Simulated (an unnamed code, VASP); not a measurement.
## Te2Pb5Se3 in VASP and in the unnamed code

The input INCAR:

```
ALGO = Normal
EDIFF = 1E-6
ENCUT = 520
GGA = PE
ISIF = 2
ISMEAR = 0
KPAR = 4
LASPH = True
LCHARG = False
LREAL = False
LWAVE = False
NBANDS = 61
NELM = 60
PREC = Accurate
SIGMA = 0.1
```

KPOINTS

```
k-points
0
Gamma
  6 6 6
```

Contents of POSCAR:

```
Te2Pb5Se3
1.0
   -2.2549798000      2.2549798000     15.8759389000
    2.2549798000     -2.2549798000     15.8759389000
    2.2549798000      2.2549798000    -15.8759389000
Te Pb Se
2 5 3
Direct
    0.8000950000      0.8000950000      0.0000000000
    0.1999050000      0.1999050000      0.0000000000
    0.6953820000      0.6953820000      0.0000000000
    0.3046180000      0.3046180000      0.0000000000
    0.9030710000      0.9030710000      0.0000000000
    0.5000000000      0.5000000000      0.0000000000
    0.0969290000      0.0969290000      0.0000000000
    0.4023770000      0.4023770000      0.0000000000
    0.0000000000      0.0000000000      0.0000000000
    0.5976230000      0.5976230000      0.0000000000
```

Input for the unnamed code:

```yaml
crystal:
  lattice:
    - [-2.2549798, 2.2549798, 15.8759389]
    - [2.2549798, -2.2549798, 15.8759389]
    - [2.2549798, 2.2549798, -15.8759389]
  atoms:
    - { symbol: Te, position: [0.800095, 0.800095, 0.0] }
    - { symbol: Te, position: [0.199905, 0.199905, 0.0] }
    - { symbol: Pb, position: [0.695382, 0.695382, 0.0] }
    - { symbol: Pb, position: [0.304618, 0.304618, 0.0] }
    - { symbol: Pb, position: [0.903071, 0.903071, 0.0] }
    - { symbol: Pb, position: [0.5, 0.5, 0.0] }
    - { symbol: Pb, position: [0.096929, 0.096929, 0.0] }
    - { symbol: Se, position: [0.402377, 0.402377, 0.0] }
    - { symbol: Se, position: [0.0, 0.0, 0.0] }
    - { symbol: Se, position: [0.597623, 0.597623, 0.0] }
basis:
  ecutwfc: 420
kpoints:
  mp_grid: { grid: [6, 6, 6] }
hamiltonian:
  xc: pbe
scf:
  occupations: { method: gaussian, width: 0.1 }
  lower_state_search: "off"
output:
  forces: true
  stress: true
  eigenvalues: true
```

Alike in both runs: task single point; functional PBE; k mesh 6 × 6 × 6; occupations gaussian, width 0.1 eV; no spin polarisation.

|  | VASP | unnamed code |
| --- | --- | --- |
| version | VASP 6.6.1 | unnamed code |
| potentials or method | VASP PAW PBE potentials, release 64 (Te, Pb_d, Se) | scalar-relativistic, plane waves, PAW |
| plane-wave cutoff (eV) | 520 | 420 |
| valence electrons in the cell | 100 | 150 |

|  | VASP | unnamed code | unnamed code less VASP |
| --- | --- | --- | --- |
| gap on the k mesh at the Fermi level (eV) | 0.43 | 0.43 | -0.004 |
| least direct gap on the mesh (eV) | 0.43 | 0.43 | -0.004 |
| pressure (GPa) | 0.0 | 0.0 | +0.03 |

VASP's potentials hold 100 valence electrons a cell and the unnamed code's 150, so a difference there can come from the potentials and not from the codes.

Neither program's run includes spin-orbit coupling.

How long it took:

|  | VASP | unnamed code |
| --- | --- | --- |
| wall time | not given | 11 s |
| run on | 4 cores (one MPI rank each) | 4 threads |
| processor | Intel Xeon Platinum 8259CL (Skylake/Cascade Lake) | Intel Xeon Platinum 8375C (Ice Lake) |
| launch command | `mpirun -np 4 vasp_std > vasp.out` | `dft run input.yaml --threads 4 --pin off --max-ram 8192MiB --backend cpu --events-out ev --progress --plain --runs-dir out` |

Each time is that of a single run on a shared host, so it is rough. A time includes anything else that the run computed. The unnamed code was a development build. These times show the scale of the cost.
